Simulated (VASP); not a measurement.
**Ge: electric field gradients with LDA**

Crystal: Ge.

```
CELL_PARAMETERS angstrom
-0.02829 2.81463 2.81463
2.81463 -0.02829 2.81463
2.81463 2.81463 -0.02829
ATOMIC_POSITIONS crystal
Ge 0.50000 0.50000 0.50000
Ge 0.75000 0.75000 0.75000
```

This cell differs from its parent crystal: equal xy, yz and zx shear strains of -1 %.

* Program: VASP 6.6.1
* Task: electric field gradients
* Functional: LDA
* Potentials or basis: VASP PAW LDA potentials, release 64 (Ge_d)
* Cutoff: 410 eV
* k mesh: 10 × 10 × 10
* Occupations: fermi-dirac, width 0.05 eV
* Spin: no spin polarisation
* Dipole correction: no
* Further INCAR settings: ALGO = Normal; EDIFF = 1e-08; NBANDS = 21

* Pressure: -1.5 GPa
* Largest force: 0.152 eV/Å
* Band gap on the k mesh: zero (bands 14 and 15 overlap by 0.04 eV)
* Largest electric field gradient by atom: Ge -10.1 V/Å²

Forces in eV/Å, atoms in the order of the input:
```
Ge  -0.088 -0.088 -0.088
Ge   0.088  0.088  0.088
```

Stress tensor (GPa, compression positive):
```
-1.50  0.81  0.81
 0.81 -1.50  0.81
 0.81  0.81 -1.50
```

Levels at points of the mesh, in eV from the Fermi level:
| k point | band 12 | band 13 | band 14 | band 15 | band 16 | band 17 |
| --- | --- | --- | --- | --- | --- | --- |
| (0.00, 0.00, 0.00) | -0.12 | 0.02 | 0.02 | 0.04 | 2.48 | 2.48 |
| (0.50, 0.00, 0.00) | -7.59 | -1.36 | -1.35 | 0.13 | 3.68 | 3.85 |
| (0.50, 0.50, 0.00) | -8.85 | -3.10 | -3.00 | 0.63 | 0.75 | 9.40 |
| (0.50, 0.50, 0.50) | -7.66 | -1.45 | -1.45 | -0.03 | 3.70 | 3.70 |

Electric field gradients, principal values (V/Å²):
| atom | least | middle | greatest (by size) |
| --- | --- | --- | --- |
| 1 Ge | 5.042 | 5.042 | -10.084 |
| 2 Ge | 5.042 | 5.042 | -10.084 |

Wall time 100 s on 1 thread of Intel Xeon 8481C, with other jobs on the host, peak memory 0.18 GiB.

Caveat: the cell differs from its parent crystal (equal xy, yz and zx shear strains of -1 %); semilocal functionals underestimate gaps, and a narrow one can read as zero; without QUAD_EFG the Cq values of the log hold for a quadrupole moment of 1 mb, not for the nuclei.
